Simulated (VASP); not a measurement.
# CsI (Fm-3m) in VASP: a series of runs, part 2 of 2

VASP 6.6.1. The steps go on from the part before.

## Step 4: Single point, r2SCAN

This run uses another cell than the first one, of 46.96 Å³/atom.

File POSCAR:

```
CsI
1.0
    3.6077900426      3.6077900426      0.0000000000
   -3.6077900426      3.6077900426      0.0000000000
    0.0000000000      3.6077900426      3.6077900426
Cs I
1 1
Direct
    0.0000000000      0.0000000000      0.0000000000
    0.5000000000      0.5000000000      0.0000000000
```

File INCAR.step1:

```
SYSTEM = CsI
PREC = Accurate ; ENCUT = 550
ISMEAR = 0 ; SIGMA = 0.01
LREAL = .FALSE. ; LASPH = .TRUE.
NELM = 120 ; NBANDS = 15
GGA = PE ; ALGO = Normal
EDIFF = 1E-5 ; LWAVE = .TRUE.
LCHARG = .FALSE. ; GGA_COMPAT = .FALSE.
```

File INCAR.step2:

```
SYSTEM = CsI
PREC = Accurate ; ENCUT = 550
EDIFF = 1E-6 ; ISMEAR = 0
SIGMA = 0.01 ; LREAL = .FALSE.
LASPH = .TRUE. ; NELM = 120
ALGO = Normal ; ISIF = 2
LWAVE = .FALSE. ; LCHARG = .FALSE.
METAGGA = R2SCAN ; LMIXTAU = .TRUE.
NBANDS = 15 ; ISTART = 1
GGA_COMPAT = .FALSE.
```

File KPOINTS:

```
Automatic mesh
0
G
  6 6 6
  0 0 0
```

Potentials or basis: VASP PAW PBE potentials, release 64 (Cs_sv, I).

Started as:

```bash
$ cat potpaw_PBE.64/Cs_sv/POTCAR potpaw_PBE.64/I/POTCAR > POTCAR
$ cp INCAR.step1 INCAR
$ mpirun -np 1 vasp_std > vasp.out
$ cp INCAR.step2 INCAR
$ mpirun -np 1 vasp_std > vasp.out
```

OUTCAR:

```text
SYSTEM = CsI
   PREC = Accurate
   ENCUT = 550
   EDIFF = 1E-6
   ISMEAR = 0
   LREAL = .FALSE.
   LASPH = .TRUE.
   NELM = 120
   ISIF = 2
   METAGGA = R2SCAN
   ISTART = 1

 ion  position               nearest neighbor table
   1  0.000  0.000  0.000-
   2  0.500  0.500  0.000-

  LATTYP: Found a face centered cubic cell.
 ALAT       =     7.2155800852

  Lattice vectors:

 A1 = (   0.0000000000,   3.6077900426,   3.6077900426)
 A2 = (   3.6077900426,   0.0000000000,   3.6077900426)
 A3 = (   3.6077900426,   3.6077900426,   0.0000000000)

Analysis of symmetry for initial positions (statically):
=====================================================================
 Subroutine PRICEL returns:
 Original cell was already a primitive cell.

 Routine SETGRP: Setting up the symmetry group for a
 face centered cubic supercell.

 Subroutine GETGRP returns: Found 48 space group operations
 (whereof 48 operations were pure point group operations)
 out of a pool of 48 trial point group operations.

The static configuration has the point symmetry O_h .

Analysis of symmetry for dynamics (positions and initial velocities):
=====================================================================
 Subroutine PRICEL returns:
 Original cell was already a primitive cell.

 Routine SETGRP: Setting up the symmetry group for a
 face centered cubic supercell.

 Subroutine GETGRP returns: Found 48 space group operations
 (whereof 48 operations were pure point group operations)
 out of a pool of 48 trial point group operations.

The dynamic configuration has the point symmetry O_h .

 Subroutine INISYM returns: Found 48 space group operations
 (whereof 48 operations are pure point group operations),
 and found     1 'primitive' translations

[... 111 lines left out ...]
   LHFCALC =     F    Hartree Fock is set to
   AEXX    =    0.0000 exact exchange contribution
   IVDW    =     0    specifies the selected vdW correction
   LEPSILON=     F    determine dielectric tensor
   LRPA    =     F    only Hartree local field effects (RPA)
 non-spin polarized calculation
 Gauss-broadening in eV      SIGMA  =   0.01
  energy-cutoff  :      550.00
  volume of cell :       93.92
 maximum number of plane-waves:      2778
   NGX = 19   NGY = 19   NGZ = 19

 number of electron      16.0000001 magnetization

 Free energy of the ion-electron system (eV)
  ---------------------------------------------------
  ext. energy  EPLUGINS =         0.00000000
  ---------------------------------------------------
  free energy    TOTEN  =       -52.87218514 eV

  energy without entropy =      -52.87218514  energy(sigma->0) =      -52.87218514

 E-fermi :   0.3068     XC(G=0):  -8.0836

 val. band max:        0.1656684326   @ k =   0.0000   0.0000   0.0000
 cond. band min:       4.6055032469   @ k =   0.5000   0.5000   0.0000
 fundamental gap:      4.4398348143
 Fermi energy:         0.3068475224

 k-point     1 :       0.0000    0.0000    0.0000
  band No.  band energies     occupation
      1     -19.9550      2.00000
      2     -10.5777      2.00000
      3      -6.4133      2.00000
      4      -6.4133      2.00000
      5      -6.4133      2.00000
      6       0.1657      2.00000
      7       0.1657      2.00000
      8       0.1657      2.00000
      9       5.1919      0.00000
     10       6.1900      0.00000
     11       6.1900      0.00000
     12       6.1900      0.00000
     13       7.0661      0.00000
     14       7.0661      0.00000
[... 257 lines left out ...]
      2     -10.5894      2.00000
      3      -6.7664      2.00000
      4      -6.6423      2.00000
      5      -6.3936      2.00000
      6      -0.3725      2.00000
      7      -0.0417      2.00000
      8       0.0336      2.00000
      9       5.4050      0.00000
     10       7.3944      0.00000
     11       8.0314      0.00000
     12       8.6680      0.00000
     13       9.4860      0.00000
     14       9.8620      0.00000
     15      10.9495      0.00000

------------------------ aborting loop because EDIFF is reached ----------------------------------------

  FORCE on cell =-STRESS in cart. coord.  units (eV):
  Direction    XX          YY          ZZ          XY          YZ          ZX
  --------------------------------------------------------------------------------------
  -------------------------------------------------------------------------------------
  Total        2.4007665      2.4007665      2.4007665      0.0000000      0.0000000      0.0000000
  in kB       40.9549830     40.9549830     40.9549830      0.0000000      0.0000000      0.0000000
  external PRESSURE =      40.9549830 kB  Pullay stress =       0.0000000 kB

 VOLUME and BASIS-vectors are now :
 -----------------------------------------------------------------------------
  energy-cutoff  :      550.00
  volume of cell :       93.92
      direct lattice vectors                 reciprocal lattice vectors
     3.607790043  3.607790043  0.000000000     0.138588996  0.138588996 -0.138588996
    -3.607790043  3.607790043  0.000000000    -0.138588996  0.138588996 -0.138588996
     0.000000000  3.607790043  3.607790043     0.000000000  0.000000000  0.277177992

 POSITION                                       TOTAL-FORCE (eV/Angst)
 -----------------------------------------------------------------------------------
      0.00000      0.00000      0.00000        -0.000000     -0.000000      0.000000
      0.00000      3.60779      0.00000         0.000000      0.000000      0.000000
 -----------------------------------------------------------------------------------
    total drift:                                0.000000     -0.000000     -0.000000

  FREE ENERGIE OF THE ION-ELECTRON SYSTEM (eV)
  ---------------------------------------------------
  free  energy   TOTEN  =       -52.8721851398 eV

  energy  without entropy=      -52.8721851398  energy(sigma->0) =      -52.87218514
```

OSZICAR.step1:

```text
N       E                     dE             d eps       ncg     rms          rms(c)
DAV:   1     0.912469647033E+02    0.91247E+02   -0.63157E+03   480   0.917E+02
DAV:   2     0.241232585113E+01   -0.88835E+02   -0.78839E+02   741   0.144E+02
DAV:   3    -0.522531627835E+01   -0.76376E+01   -0.75964E+01   613   0.469E+01
DAV:   4    -0.533423303669E+01   -0.10892E+00   -0.10890E+00   608   0.674E+00
DAV:   5    -0.533547662264E+01   -0.12436E-02   -0.12436E-02   641   0.736E-01    0.178E+00
DAV:   6    -0.523034204858E+01    0.10513E+00   -0.12075E-01   571   0.158E+00    0.131E+00
DAV:   7    -0.522506587648E+01    0.52762E-02   -0.11103E-01   592   0.147E+00    0.704E-01
DAV:   8    -0.523422996247E+01   -0.91641E-02   -0.12166E-02   480   0.619E-01    0.105E-01
DAV:   9    -0.523446572768E+01   -0.23577E-03   -0.70708E-04   634   0.150E-01    0.580E-02
DAV:  10    -0.523473166543E+01   -0.26594E-03   -0.36370E-04   480   0.977E-02    0.411E-02
DAV:  11    -0.523473781819E+01   -0.61528E-05   -0.59539E-05   592   0.398E-02
   1 F= -.52347378E+01 E0= -.52347378E+01  d E =-.668540E-16
```

It took 3.3 min on 1 thread of Intel Xeon 8259CL, shared host; peak memory 0.27 GiB.

What came out:

```
Free energy            : -52.8722 eV
Pressure               : 4.1 GPa
Band gap on the k mesh : 4.44 eV (least direct gap 4.49 eV)
```

Levels at points of the mesh, in eV from the valence-band top:
```
           k point  band 4  band 5  band 6  band 7  band 8  band 9  band 10  band 11  band 12  band 13
(0.00, 0.00, 0.00)   -6.58   -6.58    0.00    0.00    0.00    5.03     6.02     6.02     6.02     6.90
(0.50, 0.00, 0.00)   -6.57   -6.39   -1.18   -0.60   -0.60    6.66     7.32     8.41     8.41     9.28
(0.50, 0.50, 0.00)   -6.74   -6.74   -0.21   -0.05   -0.05    4.44     7.39     7.94     8.91     9.29
```

Caveat: the cell stands under pressure; the PAW data sets were made with another functional, which shifts forces and pressure a little; spin-orbit coupling is left out, which moves the levels of the heavy elements.
